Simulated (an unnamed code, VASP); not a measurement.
## Al: VASP beside the unnamed code

```
CELL_PARAMETERS angstrom
-1.70243 1.53259 1.61751
1.70243 -1.53259 1.61751
1.70243 1.53259 -1.61751
ATOMIC_POSITIONS crystal
Al 0.00000 0.00000 0.00000
```

Change from the starting cell: strain +0.0525 x Voigt [1, -1, 0, 0, 0, 0], atoms carried along.

Alike in both runs: task single point; functional PBE; k mesh 26 × 26 × 26; occupations gaussian, width 0.15 eV; no spin polarisation.

|  | VASP | unnamed code |
| --- | --- | --- |
| version | VASP 6.6.1 | unnamed code |
| potentials or method | VASP PAW PBE potentials, release 64 (Al) | scalar-relativistic, plane waves, PAW |
| plane-wave cutoff (eV) | 520 | 420 |
| valence electrons in the cell | 3 | 3 |

```csv
,VASP,unnamed code,unnamed code less VASP
gap on the k mesh at the Fermi level (eV),none,none,-
pressure (GPa),0.0,0.1,+0.02
"traceless stress, the component that is largest in VASP (GPa)",1.86,1.85,-0.004
```

A gap of «none» marks a metal or a gap that the smearing closes.

How long it took:

- unnamed code: 17 s of wall time on 1 thread of an Intel Xeon Platinum 8259CL (Skylake/Cascade Lake), started by `dft run input.yaml --threads 1 --pin off --max-ram 2560MiB --backend cpu --events-out ev --progress --plain --runs-dir out`.

Each run was timed once on a host shared with other jobs, which can slow it. A run may also have computed things that aren't shown. The unnamed code was a development build.
